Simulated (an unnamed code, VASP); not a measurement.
SrO: VASP beside the unnamed code

File INCAR:

```
PREC = Accurate
ENCUT = 600
EDIFF = 1E-6
ISMEAR = 0
SIGMA = 0.01
LREAL = F
LASPH = T
NELM = 120
ALGO = Normal
ISIF = 2
LWAVE = F
LCHARG = F
GGA = PS
NBANDS = 15
GGA_COMPAT = F
```

Contents of KPOINTS:

```
Automatic mesh
0
Gamma
  6 6 6
```

The input POSCAR:

```
SrO
1.0
    0.0000000000      2.5357135872      2.5752805320
    2.5357135872      0.0000000000      2.5752805320
    2.5357135872      2.5357135872      0.0000000000
Sr O
1 1
Direct
    0.0000000000      0.0000000000      0.0000000000
    0.5000000000      0.5000000000      0.5000000000
```

Input for the unnamed code:

```yaml
crystal:
  lattice:
    - [0.0, 2.5357135872, 2.575280532]
    - [2.5357135872, 0.0, 2.575280532]
    - [2.5357135872, 2.5357135872, 0.0]
  atoms:
    - { symbol: Sr, position: [0.0, 0.0, 0.0] }
    - { symbol: O, position: [0.5, 0.5, 0.5] }
basis: {}
kpoints:
  mp_grid: { grid: [6, 6, 6] }
  band_path:
    path:
      - [0.0, 0.0, 0.0]
      - [0.0, 0.0, 0.0]
      - [0.0, 0.0, 0.0]
      - [0.0, 0.0, 0.0]
      - [0.0, 0.0, 0.0]
      - [0.0, 0.0, 0.0]
      - [0.0, 0.0, 0.0]
      - [0.0, 0.0, 0.0]
      - [0.0, 0.0, 0.0]
      - [0.0, 0.0, 0.0]
      - [0.0, 0.0, 0.0]
      - [0.0, 0.0, 0.0]
      - [0.0, 0.0, 0.0]
      - [0.0, 0.0, 0.0]
      - [0.0, 0.0, 0.0]
      - [0.0, 0.0, 0.0]
      - [0.0, 0.0, 0.0]
      - [0.0, 0.0, 0.0]
      - [0.0, 0.0, 0.0]
      - [0.0, 0.0, 0.0]
      - [0.0, 0.0, 0.0]
      - [0.0, 0.0, 0.0]
      - [0.0, 0.0, 0.0]
      - [0.0, 0.0, 0.0]
      - [0.0, 0.0, 0.0]
      - [0.0, 0.0, 0.0]
      - [0.3, 0.3, 0.0]
      - [0.3166666667, 0.3166666667, 0.0]
      - [0.3333333333, 0.3333333333, 0.0]
      - [0.35, 0.35, 0.0]
      - [0.3666666667, 0.3666666667, 0.0]
      - [0.3833333333, 0.3833333333, 0.0]
      - [0.4, 0.4, 0.0]
      - [0.4166666667, 0.4166666667, 0.0]
      - [0.4333333333, 0.4333333333, 0.0]
      - [0.45, 0.45, 0.0]
      - [0.4666666667, 0.4666666667, 0.0]
      - [0.4833333333, 0.4833333333, 0.0]
      - [0.5, 0.5, 0.0]
      - [0.0, 0.3, 0.3]
      - [0.0, 0.3166666667, 0.3166666667]
      - [0.0, 0.3333333333, 0.3333333333]
      - [0.0, 0.35, 0.35]
      - [0.0, 0.3666666667, 0.3666666667]
      - [0.0, 0.3833333333, 0.3833333333]
      - [0.0, 0.4, 0.4]
      - [0.0, 0.4166666667, 0.4166666667]
      - [0.0, 0.4333333333, 0.4333333333]
      - [0.0, 0.45, 0.45]
      - [0.0, 0.4666666667, 0.4666666667]
      - [0.0, 0.4833333333, 0.4833333333]
      - [0.0, 0.5, 0.5]
      - [0.5, 0.5, 0.5]
      - [0.5, 0.5, 0.5]
      - [0.5, 0.5, 0.5]
      - [0.5, 0.5, 0.5]
      - [0.5, 0.5, 0.5]
      - [0.5, 0.5, 0.5]
      - [0.5, 0.5, 0.5]
      - [0.5, 0.5, 0.5]
      - [0.5, 0.5, 0.5]
      - [0.5, 0.5, 0.5]
      - [0.5, 0.5, 0.5]
      - [0.5, 0.5, 0.5]
      - [0.5, 0.5, 0.5]
      - [0.0, 0.0, 0.5]
      - [0.0, 0.0, 0.5]
      - [0.0, 0.0, 0.5]
      - [0.0, 0.0, 0.5]
      - [0.0, 0.0, 0.5]
      - [0.0, 0.0, 0.5]
      - [0.0, 0.0, 0.5]
      - [0.0, 0.0, 0.5]
      - [0.0, 0.0, 0.5]
      - [0.0, 0.0, 0.5]
      - [0.0, 0.0, 0.5]
      - [0.0, 0.0, 0.5]
      - [0.0, 0.0, 0.5]
      - [0.5, 0.5, 0.5]
      - [0.5, 0.5, 0.5]
      - [0.5, 0.5, 0.5]
      - [0.5, 0.5, 0.5]
      - [0.5, 0.5, 0.5]
      - [0.5, 0.5, 0.5]
      - [0.5, 0.5, 0.5]
      - [0.5, 0.5, 0.5]
      - [0.5, 0.5, 0.5]
      - [0.5, 0.5, 0.5]
      - [0.5, 0.5, 0.5]
      - [0.5, 0.5, 0.5]
      - [0.5, 0.5, 0.5]
      - [0.0, 0.0, 0.5]
      - [0.0, 0.0, 0.5]
      - [0.0, 0.0, 0.5]
      - [0.0, 0.0, 0.5]
      - [0.0, 0.0, 0.5]
      - [0.0, 0.0, 0.5]
      - [0.0, 0.0, 0.5]
      - [0.0, 0.0, 0.5]
      - [0.0, 0.0, 0.5]
      - [0.0, 0.0, 0.5]
      - [0.0, 0.0, 0.5]
      - [0.0, 0.0, 0.5]
      - [0.0, 0.0, 0.5]
    npoints: 1
hamiltonian:
  xc: pbesol
  pseudopotentials: { kind: all_electron, lapw: {} }
scf:
  occupations: { method: fixed }
  n_extra_bands: 5
output:
  eigenvalues: true
```

Alike in both runs: task single point; functional PBEsol; k mesh 6 × 6 × 6; no spin polarisation.

|  | VASP | unnamed code |
| --- | --- | --- |
| version | VASP 6.6.1 | unnamed code |
| potentials or method | VASP PAW PBE potentials, release 64 (Sr_sv, O), cutoff 600 eV | scalar-relativistic, all-electron LAPW |
| occupations | gaussian, width 0.01 eV | fixed |

```csv
,VASP,unnamed code,unnamed code less VASP
gap on the k mesh at the Fermi level (eV),3.10,3.15,+0.049
least direct gap on the mesh (eV),3.16,3.20,+0.037
```

VASP's potentials were made for PBE, not for PBEsol. The unnamed code ran all-electron here, and VASP with PAW potentials.

Run times:

- unnamed code: 2.8 s of wall time on 4 threads of an Intel Xeon 6975P-C (Granite Rapids), started by `dft run input.yaml --threads 4 --pin off --max-ram 10240MiB --backend cpu --events-out ev --progress --plain --runs-dir out`.

Each time is that of a single run on a shared host, so it is rough. A run may also have computed things that aren't shown. The unnamed code was a development build. These times show the scale of the cost.
